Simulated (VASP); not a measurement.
# GeC5N8 (Pm) in VASP: a series of runs, part 2 of 2

VASP 6.6.1. The steps go on from the part before.

**3. Single point, PBE**

This run uses another cell than the first one, of 6.98 Å³/atom.

INCAR reads:

```
SYSTEM = GeC5N8
ALGO = Normal
EDIFF = 1E-6
ENCUT = 520
GGA = PE
ISIF = 2
ISMEAR = -1
LASPH = .TRUE.
LCHARG = .FALSE.
LREAL = .FALSE.
LWAVE = .FALSE.
NBANDS = 50
NELM = 100
PREC = Accurate
SIGMA = 0.02
```

KPOINTS reads:

```
k-points
0
G
  4 10 4
  0 0 0
```

POSCAR reads:

```
GeC5N8
1.0
    6.8641455053      0.0000000000      0.0701345022
    0.0000000000      2.5146842583      0.0000000000
   -3.3717956217      0.0000000000      5.6266932975
C Ge N
5 1 8
Direct
    0.5680206984      0.5000000000      0.8039278389
    0.7627503624      0.0000000000      0.6080481964
    0.2459702094      0.5000000000      0.4103165287
    0.1760627300      0.5000000000      0.7716657047
    0.4030075270      0.0000000000      0.1885406181
    0.8383747026      0.0000000000      0.2382285294
    0.3191350731      0.5000000000      0.6567592434
    0.6520066547      0.0000000000      0.3501858815
    0.7161132910      0.5000000000      0.6982978619
    0.6198903832      0.0000000000      0.9360195968
    0.0269494858      0.0000000000      0.6829777953
    1.0169944113      0.5000000000      0.2539591027
    0.3368233127      0.0000000000      0.3641362867
    0.3179011585      0.5000000000      0.0369368157
```

Potentials or basis: VASP PAW PBE potentials, release 64 (C, Ge_d, N).

On the command line:

```bash
$ cat potpaw_PBE.64/C/POTCAR potpaw_PBE.64/Ge_d/POTCAR potpaw_PBE.64/N/POTCAR > POTCAR
$ mpirun -np 1 vasp_std > vasp.out
```

OUTCAR:

```text
SYSTEM = GeC5N8
   EDIFF = 1E-6
   ENCUT = 520
   GGA = PE
   ISIF = 2
   ISMEAR = -1
   LASPH = .TRUE.
   LREAL = .FALSE.
   NELM = 100
   PREC = Accurate

 ion  position               nearest neighbor table
   1  0.568  0.500  0.804-  10 1.47  10 1.47   7 1.48   9 1.49
   2  0.763  0.000  0.608-   8 1.46   9 1.49   9 1.49  11 1.62
   3  0.246  0.500  0.410-  12 1.38   7 1.43  13 1.50  13 1.50
   4  0.176  0.500  0.772-  14 1.50   7 1.51  11 1.54  11 1.54
   5  0.403  0.000  0.189-  13 1.44   8 1.49  14 1.52  14 1.52
   6  0.838  0.000  0.238-  12 1.72  12 1.72   8 1.77  10 1.78
   7  0.319  0.500  0.657-   3 1.43   1 1.48   4 1.51
   8  0.652  0.000  0.350-   2 1.46   5 1.49   6 1.77
   9  0.716  0.500  0.698-   1 1.49   2 1.49   2 1.49
  10  0.620  0.000  0.936-   1 1.47   1 1.47   6 1.78
  11  0.027  0.000  0.683-   4 1.54   4 1.54   2 1.62
  12  0.017  0.500  0.254-   3 1.38   6 1.72   6 1.72
  13  0.337  0.000  0.364-   5 1.44   3 1.50   3 1.50
  14  0.318  0.500  0.037-   4 1.50   5 1.52   5 1.52

  LATTYP: Found a simple monoclinic cell.
 ALAT       =     6.5596252316
 B/A-ratio  =     0.3833579160
 C/A-ratio  =     1.0186697949
 COS(beta)  =    -0.4626483747

  Lattice vectors:

 A1 = (  -3.3717956217,   0.0000000000,   5.6266932975)
 A2 = (   0.0000000000,   2.5146842583,   0.0000000000)
 A3 = (  -3.4923498836,   0.0000000000,  -5.6968277997)

Analysis of symmetry for initial positions (statically):
=====================================================================
 Subroutine PRICEL returns:
 Original cell was already a primitive cell.

 Routine SETGRP: Setting up the symmetry group for a
 simple monoclinic supercell.

 Subroutine GETGRP returns: Found  2 space group operations
 (whereof  2 operations were pure point group operations)
 out of a pool of  4 trial point group operations.

The static configuration has the point symmetry C_1h.

Analysis of symmetry for dynamics (positions and initial velocities):
=====================================================================
 Subroutine PRICEL returns:
 Original cell was already a primitive cell.

 Routine SETGRP: Setting up the symmetry group for a
 simple monoclinic supercell.

 Subroutine GETGRP returns: Found  2 space group operations
 (whereof  2 operations were pure point group operations)
 out of a pool of  4 trial point group operations.

The dynamic configuration has the point symmetry C_1h.

 Subroutine INISYM returns: Found  2 space group operations
 (whereof  2 operations are pure point group operations),
 and found     1 'primitive' translations

----------------------------------------------------------------------------------------

                                     Primitive cell

  volume of cell :      97.7179

  direct lattice vectors                    reciprocal lattice vectors
[... 92 lines left out ...]
 [... further k-points ...]
   k-points           NKPTS =     60   k-points in BZ     NKDIM =     60   number of bands    NBANDS=     50
   number of dos      NEDOS =    301   number of ions     NIONS =     14
   total plane-waves  NPLWV =  54000
   dimension x,y,z NGX =    54 NGY =   20 NGZ =   50
   dimension x,y,z NGXF=   108 NGYF=   40 NGZF=  100
   ions per type =               5   1   8
   NGX,Y,Z   is equivalent  to a cutoff of  13.08, 13.22, 12.67 a.u.
   NGXF,Y,Z  is equivalent  to a cutoff of  26.16, 26.44, 25.34 a.u.
 SYSTEM =  GeC5N8
   PREC   = accura    normal or accurate (medium, high low for compatibility)
   ISTART =      0    job   : 0-new  1-cont  2-samecut
   ICHARG =      2    charge: 1-file 2-atom 10-const
   ISPIN  =      1    spin polarized calculation?
   LNONCOLLINEAR =      F non collinear calculations
   LSORBIT =      F    spin-orbit coupling
   LASPH  =      T    aspherical Exc in radial PAW
   ENCUT  =  520.0 eV  38.22 Ry    6.18 a.u.  12.76  4.68 12.20*2*pi/ulx,y,z
   NELM   =    100;   NELMIN=  2; NELMDL= -5     # of ELM steps
   EDIFF  = 0.1E-05   stopping-criterion for ELM
   LREAL  =      F    real-space projection
   EDIFFG = 0.1E-04   stopping-criterion for IOM
   NSW    =      0    number of steps for IOM
   IBRION =     -1    ionic relax: 0-MD 1-quasi-New 2-CG
   NFREE  =      0    steps in history (QN), initial steepest desc. (CG)
   ISIF   =      2    stress and relaxation
   ISYM   =      2    0-nonsym 1-usesym 2-fastsym
   POTIM  = 0.5000    time-step for ionic-motion
   TEBEG  =    0.0;   TEEND  =   0.0 temperature during run
   PSTRESS=    0.0 pullay stress
   NELECT =      74.0000    total number of electrons
   NUPDOWN=      -1.0000    fix difference up-down
   EMIN   =  10.00;   EMAX   =-10.00  energy-range for DOS
   EFERMI =   0.00;   METHOD = LEGACY
   ISMEAR =    -1;   SIGMA  =   0.02  broadening in eV -4-tet -1-fermi 0-gaus
   EFERMI_NEDOS =   21; number of points for ismear=-14 and -15
   IALGO  =     38    algorithm
   IMIX   =      4    mixing-type and parameters
     AMIX     =   0.40;   BMIX     =  1.00
     AMIX_MAG =   1.60;   BMIX_MAG =  1.00
  volume/ion in A,a.u.               =       6.98        47.10
  Fermi-wavevector in a.u.,A,eV,Ry     =   1.492201  2.819851 30.295602  2.226664
  Thomas-Fermi vector in A             =   2.604759
   LORBIT       =      0    0 simple, 1 ext, 2 COOP (PROOUT), +10 PAW based schemes
   GGA     = PE    functional components
   LHFCALC =     F    Hartree Fock is set to
   AEXX    =    0.0000 exact exchange contribution
   IVDW    =     0    specifies the selected vdW correction
   LEPSILON=     F    determine dielectric tensor
   LRPA    =     F    only Hartree local field effects (RPA)
 non-spin polarized calculation
  energy-cutoff  :      520.00
  volume of cell :       97.72
 maximum number of plane-waves:      2656
 NGX is ok and might be reduce to    54
   NGX = 25   NGY =  9   NGZ = 25

 number of electron      74.0000007 magnetization

 Free energy of the ion-electron system (eV)
  ---------------------------------------------------
  ext. energy  EPLUGINS =         0.00000000
  ---------------------------------------------------
  free energy    TOTEN  =      -107.30654296 eV

  energy without entropy =     -107.30654296  energy(sigma->0) =     -107.30654296

 E-fermi :   8.9298     XC(G=0): -12.4361

 val. band max:        8.4751267516   @ k =   0.0000   0.0000   0.0000
 cond. band min:      11.0354550404   @ k =   0.0000   0.5000   0.0000
 fundamental gap:      2.5603282887
 Fermi energy:         8.9297944673

 k-point     1 :       0.0000    0.0000    0.0000
  band No.  band energies     occupation
      1     -17.1782      2.00000
      2     -16.7651      2.00000
      3     -16.6906      2.00000
      4     -16.6037      2.00000
      5     -16.5843      2.00000
      6     -15.1681      2.00000
[... 1237 lines left out ...]
     48      16.1955      0.00000
     49      16.3712      0.00000

 [... further k-points ...]

 [bands above 49 left out]

------------------------ aborting loop because EDIFF is reached ----------------------------------------

  FORCE on cell =-STRESS in cart. coord.  units (eV):
  Direction    XX          YY          ZZ          XY          YZ          ZX
  --------------------------------------------------------------------------------------
  -------------------------------------------------------------------------------------
  Total        4.0552523      3.6195509      3.6857190      0.0000000      0.0000000      0.0225839
  in kB       66.4896836     59.3459474     60.4308367      0.0000000      0.0000000      0.3702840
  external PRESSURE =      62.0888226 kB  Pullay stress =       0.0000000 kB

 VOLUME and BASIS-vectors are now :
 -----------------------------------------------------------------------------
  energy-cutoff  :      520.00
  volume of cell :       97.72
      direct lattice vectors                 reciprocal lattice vectors
     6.864145505  0.000000000  0.070134502     0.144797982  0.000000000  0.086770182
     0.000000000  2.514684258  0.000000000     0.000000000  0.397664238  0.000000000
    -3.371795622  0.000000000  5.626693298    -0.001804849  0.000000000  0.176642721

 POSITION                                       TOTAL-FORCE (eV/Angst)
 -----------------------------------------------------------------------------------
      1.18830      1.25734      4.56329         0.075354      0.000000      0.045522
      3.18542      0.00000      3.47480         0.059355      0.000000      0.093405
      0.30487      1.25734      2.32598         0.125433      0.000000      0.038469
     -1.39338      1.25734      4.35427        -0.001040      0.000000      0.027878
      2.13058      0.00000      1.08912         0.093324      0.000000     -0.129309
      4.95147      0.00000      1.39924        -0.114469      0.000000      0.126410
     -0.02387      1.25734      3.71777        -0.113820      0.000000      0.089468
      3.29471      0.00000      2.01612        -0.283344      0.000000      0.048021
      2.56099      1.25734      3.97933        -0.011728      0.000000      0.019110
      1.09895      0.00000      5.31017        -0.100370      0.000000     -0.204840
     -2.11788      0.00000      3.84480        -0.056308      0.000000     -0.005668
     -0.73965      1.25734      1.43014         0.355127      0.000000     -0.112259
      1.08421      0.00000      2.07251        -0.013126      0.000000      0.022538
      2.05758      1.25734      0.23013        -0.014388      0.000000     -0.058746
 -----------------------------------------------------------------------------------
    total drift:                               -0.000772     -0.000000      0.000583

  FREE ENERGIE OF THE ION-ELECTRON SYSTEM (eV)
  ---------------------------------------------------
  free  energy   TOTEN  =      -107.3065429573 eV

  energy  without entropy=     -107.3065429573  energy(sigma->0) =     -107.30654296
```

Wall time 5.8 min (1 thread of Intel Xeon 8481C, shared host); peak memory 0.37 GiB.

Results:

```yaml
Free_energy: -107.3065 eV
Pressure: 6.2 GPa
Largest_force: 0.372 eV/Å
Band_gap_on_the_k_mesh: 2.56 eV (least direct gap 2.75 eV)
```

Forces in eV/Å, atoms in the order of the input:
```
C    0.075  0.000  0.046
C    0.059  0.000  0.093
C    0.125  0.000  0.038
C   -0.001  0.000  0.028
C    0.093  0.000 -0.129
Ge  -0.114  0.000  0.126
N   -0.114  0.000  0.089
N   -0.283  0.000  0.048
N   -0.012  0.000  0.019
N   -0.100  0.000 -0.205
N   -0.056  0.000 -0.006
N    0.355  0.000 -0.112
N   -0.013  0.000  0.023
N   -0.014  0.000 -0.059
```

Caveat: the cell stands under pressure. A k mesh can miss the band edges.
